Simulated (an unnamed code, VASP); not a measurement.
**One calculation of GaAs, two programs**

Contents of INCAR:

```
SYSTEM = GaAs
PREC = Accurate
ENCUT = 510
EDIFF = 1E-6
ISMEAR = -1
SIGMA = 0.02
LREAL = .False.
LASPH = .True.
NELM = 120
ALGO = Normal
ISIF = 2
LWAVE = .False.
LCHARG = .False.
GGA = PE
NBANDS = 21
GGA_COMPAT = .False.
```

KPOINTS

```
regular mesh
0
Gamma
  8 8 8
  0 0 0
```

File POSCAR:

```
GaAs
1.0
   -0.1050533147      2.8413551846      2.8413551846
    2.8413551846     -0.1050533147      2.8413551846
    2.8413551846      2.8413551846     -0.1050533147
Ga As
1 1
Direct
   -0.0021806234     -0.0021806234     -0.0021806234
    0.2521806234      0.2521806234      0.2521806234
```

Input for the unnamed code:

```yaml
crystal:
  lattice:
    - [-0.1050533147, 2.8413551846, 2.8413551846]
    - [2.8413551846, -0.1050533147, 2.8413551846]
    - [2.8413551846, 2.8413551846, -0.1050533147]
  atoms:
    - { symbol: Ga, position: [-0.0021806234, -0.0021806234, -0.0021806234] }
    - { symbol: As, position: [0.2521806234, 0.2521806234, 0.2521806234] }
kpoints:
  mp_grid: { grid: [8, 8, 8] }
  band_path:
    path:
      - [0.0, 0.0, 0.0]
      - [-0.5, -0.5, 0.0]
      - [-0.375, -0.375, 0.25]
      - [-0.375, 0.0, 0.375]
      - [0.0, 0.0, 0.5]
      - [-0.5, -0.25, 0.25]
      - [-0.022135, 0.0, 0.022135]
    npoints: 1
hamiltonian:
  xc: pbe
scf:
  occupations: { method: fermi_dirac, width: 0.02 }
  n_extra_bands: 4
output:
  forces: true
  stress: true
  eigenvalues: true
```

Change from the starting cell: epitaxial_111 strain +4.0%.

Alike in both runs: task single point; functional PBE; k mesh 8 × 8 × 8; occupations fermi-dirac, width 0.02 eV; no spin polarisation.

|  | VASP | unnamed code |
| --- | --- | --- |
| version | VASP 6.6.1 | unnamed code |
| potentials or method | VASP PAW PBE potentials, release 64 (Ga_d, As_d) | plane waves, PAW |
| plane-wave cutoff (eV) | 510 | 420 |
| valence electrons in the cell | 28 | 28 |

```tsv
	VASP	unnamed code	unnamed code less VASP
pressure (GPa)	-1.0	-1.1	-0.11
traceless stress, the component that is largest in VASP (GPa)	1.80	1.80	+0.002
rms of the force components (eV/Å)	0.031	0.031	+0.0001
```

Atom by atom the forces differ by 0.000 eV/Å (rms over components).

Cost of the runs:

- unnamed code: 2 s of wall time on 2 threads of an AMD EPYC 7R13 (Zen 3), started by `dft run input.yaml --threads 2 --pin off --max-ram 29491MiB --backend cpu --events-out ev --progress --plain --runs-dir out`.

Each run was timed once on a shared host, so it is rough. A time includes anything else that the run computed. The unnamed code was a development build. These times show the scale of the cost.
